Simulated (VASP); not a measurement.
# TiCo: single point with PBE+D3(BJ)

TiCo:

```xyz
2
Lattice="2.9861 0.0000 0.0000 0.0000 2.9861 0.0000 0.0000 0.0000 2.9861" Properties=species:S:1:pos:R:3 pbc="T T T"
Ti    0.0000    0.0000    0.0000
Co    1.4931    1.4931    1.4931
```

```
Program             : VASP 6.6.1
Task                : single point
Functional          : PBE
Dispersion          : D3(BJ)
Potentials or basis : VASP PAW PBE potentials, release 64 (Ti_sv, Co)
Cutoff              : 600 eV
k mesh              : 5 × 5 × 5
Occupations         : fermi-dirac, width 0.15 eV
Spin                : non-collinear spin, typed start, spin-orbit coupling
Starting moments    : [[0.0, 0.0, 0.0], [0.0, 0.0, 2.5]] μB
```

```json
{
  "Pressure": "-7.6 GPa",
  "Net moment": "0.75 μB per cell",
  "Valence electrons inside the program's atomic spheres": "Ti 10.29; Co 8.29",
  "Dispersion energy per atom": "-0.538 eV"
}
```

Moments on the atoms (μB; x, y, z):
```
Ti  0.00 0.00 0.00
Co  0.00 0.00 0.80
```

Run time: 72 s on 1 thread of Intel Xeon 8481C, with other jobs on the host, peak memory 0.23 GiB.

Caveat: the k points lie up to 0.42 Å⁻¹ apart; three body term missing.
